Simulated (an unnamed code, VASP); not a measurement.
Two plane-wave programs on Rb2IrF6

The input INCAR:

```
  PREC = Accurate
  ENCUT = 520
  EDIFF = 1E-6
  ISMEAR = 0
  SIGMA = 0.05
  LREAL = False
  LASPH = True
  NELM = 150
  ALGO = Normal
  ISIF = 2
  LWAVE = False
  LCHARG = False
  ISPIN = 2
  MAGMOM = 0 0 5 0 0 0 0 0 0
  LORBIT = 11
  LMAXMIX = 4
  LDAU = True
  LDAUTYPE = 2
  LDAUL = -1 2 -1
  LDAUU = 0 4 0
  LDAUJ = 0 0 0
  LDAUPRINT = 1
  NBANDS = 48
```

The input KPOINTS:

```
Automatic mesh
0
Gamma
  4 4 4
```

Contents of POSCAR:

```
Rb2IrF6
1.0
    5.9717999600      0.0000000000      0.0000000000
   -2.9858999800      5.1717304700      0.0000000000
    0.0000000000      0.0000000000      4.7939001400
Rb Ir F
2 1 6
Direct
    0.6666666667      0.3333333333      0.2033800000
    0.3333333333      0.6666666667      0.7966200000
    0.0000000000      0.0000000000      0.5000000000
    0.1565000000      0.3130000000      0.2798000000
    0.6870000000      0.8435000000      0.2798000000
    0.1565000000      0.8435000000      0.2798000000
    0.3130000000      0.1565000000      0.7202000000
    0.8435000000      0.6870000000      0.7202000000
    0.8435000000      0.1565000000      0.7202000000
```

Input for the unnamed code:

```yaml
crystal:
  lattice:
    - [5.97179996, 0.0, 0.0]
    - [-2.98589998, 5.17173047, 0.0]
    - [0.0, 0.0, 4.79390014]
  atoms:
    - { symbol: Rb, position: [0.6666666667, 0.3333333333, 0.20338] }
    - { symbol: Rb, position: [0.3333333333, 0.6666666667, 0.79662] }
    - { symbol: Ir, position: [0.0, 0.0, 0.5], spin: 5.0 }
    - { symbol: F, position: [0.1565, 0.313, 0.2798] }
    - { symbol: F, position: [0.687, 0.8435, 0.2798] }
    - { symbol: F, position: [0.1565, 0.8435, 0.2798] }
    - { symbol: F, position: [0.313, 0.1565, 0.7202] }
    - { symbol: F, position: [0.8435, 0.687, 0.7202] }
    - { symbol: F, position: [0.8435, 0.1565, 0.7202] }
basis:
  ecutwfc: 420
  ecutrho_ratio: 4
kpoints:
  mp_grid: { grid: [4, 4, 4] }
hamiltonian:
  xc: lda
  hubbard: { sites: [{ site: 2, l: d, u_eff: 4.0 }] }
scf:
  occupations: { method: gaussian, width: 0.05 }
  lower_state_search: "off"
  max_iter: 150
output:
  forces: true
  stress: true
  eigenvalues: true
  populations: true
  hubbard: { sites: [{ site: 2, l: d }] }
magnetization:
  spin_polarized: true
```

Alike in both runs: task single point; functional LDA; k mesh 4 × 4 × 4; occupations gaussian, width 0.05 eV; collinear spin; Hubbard terms Ir d U = 4.0 eV.

```csv
,VASP,unnamed code
version,VASP 6.6.1,unnamed code
potentials or method,"VASP PAW LDA potentials, release 64 (Rb_sv, Ir, F)","scalar-relativistic, plane waves, PAW"
plane-wave cutoff (eV),520,420
valence electrons in the cell,69,77
```

```csv
,VASP,unnamed code,unnamed code less VASP
pressure (GPa),-2.7,-2.4,+0.31
"traceless stress, the component that is largest in VASP (GPa)",-0.02,0.35,+0.361
rms of the force components (eV/Å),0.067,0.074,+0.0071
net moment per atom (μB),0.11,0.11,0.000
size of the moment on the site where the two differ most (μB),0.74,0.50,-0.242
```

LDA's correlation is that of Perdew and Zunger in VASP and of Perdew and Wang (1992) in the unnamed code. Site moments also hang on the region over which each program counts them. The programs project onto different local orbitals, so the same U acts differently, and such runs can settle in different states. Atom by atom the forces differ by 0.036 eV/Å (rms over components). VASP's potentials hold 69 valence electrons a cell and the unnamed code's 77, so a difference there can come from the potentials and not from the codes.

Neither program's run includes spin-orbit coupling.

Run times:

- unnamed code: 6 s of wall time on 4 threads of an Arm Neoverse V1, started by `dft run input.yaml --threads 4 --pin off --max-ram 6144MiB --backend cpu --events-out ev --progress --plain --runs-dir out`.

Each run was timed once on a shared host, so it is rough. A time includes anything else that the run computed. The unnamed code was a development build.
